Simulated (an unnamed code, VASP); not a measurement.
**Mo16S31 in VASP and in the unnamed code**

```
Mo S
1.0
     6.32000    0.00000    0.00000
     0.00000   10.94656    0.00000
    -1.58000   -0.91221   12.30000
Mo S
16 31
Direct
  0.00040 0.00009 0.99985
  0.50050 0.00010 0.00055
  0.25040 0.25010 0.00055
  0.37090 0.12249 0.50177
  0.75068 0.25010 0.00052
  0.88047 0.12254 0.50171
  0.50062 0.50027 0.00084
  0.62422 0.37293 0.49545
  0.00055 0.50024 0.00085
  0.12452 0.37104 0.49720
  0.75063 0.75035 0.00077
  0.87426 0.62481 0.49625
  0.25048 0.75036 0.00074
  0.37414 0.62477 0.49619
  0.12561 0.87962 0.50217
  0.62556 0.87805 0.50134
  0.59332 0.03069 0.37404
  0.33758 0.27283 0.37073
  0.46841 0.15630 0.87330
  0.84798 0.27283 0.37051
  0.96862 0.15647 0.87291
  0.59217 0.53076 0.36824
  0.71858 0.40649 0.87341
  0.09239 0.52854 0.36972
  0.21857 0.40644 0.87342
  0.84681 0.78908 0.37356
  0.96851 0.65619 0.87346
  0.33984 0.78905 0.37359
  0.46860 0.65621 0.87348
  0.21884 0.90614 0.87300
  0.71816 0.90605 0.87308
  0.15739 0.05301 0.62913
  0.65765 0.05630 0.62886
  0.40909 0.30078 0.62499
  0.53261 0.17743 0.12784
  0.90417 0.30072 0.62500
  0.03253 0.17673 0.12766
  0.65598 0.55074 0.62291
  0.78253 0.42717 0.12795
  0.15599 0.55106 0.62254
  0.28260 0.42722 0.12794
  0.90992 0.80086 0.62675
  0.03262 0.67776 0.12821
  0.40412 0.80103 0.62664
  0.53251 0.67781 0.12811
  0.28173 0.92815 0.12795
  0.78333 0.92813 0.12801
```

Alike in both runs: task single point; functional PBE; k mesh 2 × 1 × 1; occupations gaussian, width 0.05 eV; collinear spin.

|  | VASP | unnamed code |
| --- | --- | --- |
| version | VASP 6.6.1 | unnamed code |
| potentials or method | VASP PAW PBE potentials, release 64 (Mo_sv, S) | scalar-relativistic, plane waves, PAW |
| plane-wave cutoff (eV) | 520 | 420 |
| valence electrons in the cell | 410 | 410 |

|  | VASP | unnamed code | unnamed code less VASP |
| --- | --- | --- | --- |
| gap on the k mesh at the Fermi level (eV) | 0.43 | 0.42 | -0.012 |
| rms of the force components (eV/Å) | 0.012 | 0.009 | -0.0026 |

Atom by atom the forces differ by 0.007 eV/Å (rms over components).

The k mesh is coarse, so the values compare programs but aren't converged.

Run times:

- unnamed code: 5.9 min of wall time on 4 threads of an Arm Neoverse N1, started by `dft run input.yaml --threads 4 --pin off --max-ram 10240MiB --backend cpu --events-out ev --progress --plain --runs-dir out`.

Each time is that of a single run on a shared host, so it is rough. A time includes anything else that the run computed. The unnamed code was a development build. These times show the scale of the cost.
